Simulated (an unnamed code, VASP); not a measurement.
# As3O2: VASP beside the unnamed code

File INCAR:

```
SYSTEM = As3O2
ALGO = Fast ; EDIFF = 1E-6
ENCUT = 520 ; GGA = PE
ISIF = 2 ; ISMEAR = 0
LASPH = .True. ; LCHARG = .False.
LREAL = .False. ; LWAVE = .False.
NBANDS = 38 ; NELM = 100
PREC = Accurate ; SIGMA = 0.1
```

The input KPOINTS:

```
k-points
0
Gamma
  6 6 1
  0 0 0
```

The input POSCAR:

```
As3O2
1.0
    3.5328095400      0.0000000000      0.0000000000
   -1.7664047700      3.0595028100      0.0000000000
    0.0000000000      0.0000000000     15.5809176300
As O
6 4
Direct
    0.3333333300      0.6666666700      0.9721999800
    0.6666666700      0.3333333300      0.4721999800
    0.3333333300      0.6666666700      0.5278000200
    0.6666666700      0.3333333300      0.0278000200
    0.3333333300      0.6666666700      0.7500000000
    0.6666666700      0.3333333300      0.2500000000
    0.3333333300      0.6666666700      0.1398500100
    0.6666666700      0.3333333300      0.6398500100
    0.3333333300      0.6666666700      0.3601499900
    0.6666666700      0.3333333300      0.8601499900
```

Input for the unnamed code:

```yaml
crystal:
  lattice:
    - [3.53280954, 0.0, 0.0]
    - [-1.76640477, 3.05950281, 0.0]
    - [0.0, 0.0, 15.58091763]
  atoms:
    - { symbol: As, position: [0.33333333, 0.66666667, 0.97219998] }
    - { symbol: As, position: [0.66666667, 0.33333333, 0.47219998] }
    - { symbol: As, position: [0.33333333, 0.66666667, 0.52780002] }
    - { symbol: As, position: [0.66666667, 0.33333333, 0.02780002] }
    - { symbol: As, position: [0.33333333, 0.66666667, 0.75] }
    - { symbol: As, position: [0.66666667, 0.33333333, 0.25] }
    - { symbol: O, position: [0.33333333, 0.66666667, 0.13985001] }
    - { symbol: O, position: [0.66666667, 0.33333333, 0.63985001] }
    - { symbol: O, position: [0.33333333, 0.66666667, 0.36014999] }
    - { symbol: O, position: [0.66666667, 0.33333333, 0.86014999] }
basis:
  ecutwfc: 420
kpoints:
  mp_grid: { grid: [6, 6, 1] }
hamiltonian:
  xc: pbe
scf:
  occupations: { method: gaussian, width: 0.1 }
  lower_state_search: "off"
output:
  forces: true
  stress: true
  eigenvalues: true
```

Change from the starting cell: species swapped into the B3Ru2 type (P6_3/mmc, No. 194).

Alike in both runs: task single point; functional PBE; k mesh 6 × 6 × 1; occupations gaussian, width 0.1 eV; no spin polarisation.

|  | VASP | unnamed code |
| --- | --- | --- |
| version | VASP 6.6.1 | unnamed code |
| potentials or method | VASP PAW PBE potentials, release 64 (As, O) | scalar-relativistic, plane waves, PAW |
| plane-wave cutoff (eV) | 520 | 420 |
| valence electrons in the cell | 54 | 114 |

```tsv
	VASP	unnamed code	unnamed code less VASP
gap on the k mesh at the Fermi level (eV)	none	none	-
pressure (GPa)	4.6	4.1	-0.45
traceless stress, the component that is largest in VASP (GPa)	-11.56	-11.13	+0.423
rms of the force components (eV/Å)	1.779	1.728	-0.0512
```

Atom by atom the forces differ by 0.055 eV/Å (rms over components). A gap of «none» marks a metal or a gap that the smearing closes. VASP's potentials hold 54 valence electrons a cell and the unnamed code's 114, so a difference there can come from the potentials and not from the codes.

The k mesh is coarse, so the values compare programs but aren't converged.

Cost of the runs:

- unnamed code: 9.2 s of wall time on 1 thread of an Arm Neoverse N1, started by `dft run input.yaml --threads 1 --pin off --max-ram 2560MiB --backend cpu --events-out ev --progress --plain --runs-dir out`.

Each run was timed once on a host shared with other jobs, which can slow it. A run may also have computed things that aren't shown. The unnamed code was a development build. These times show the scale of the cost.
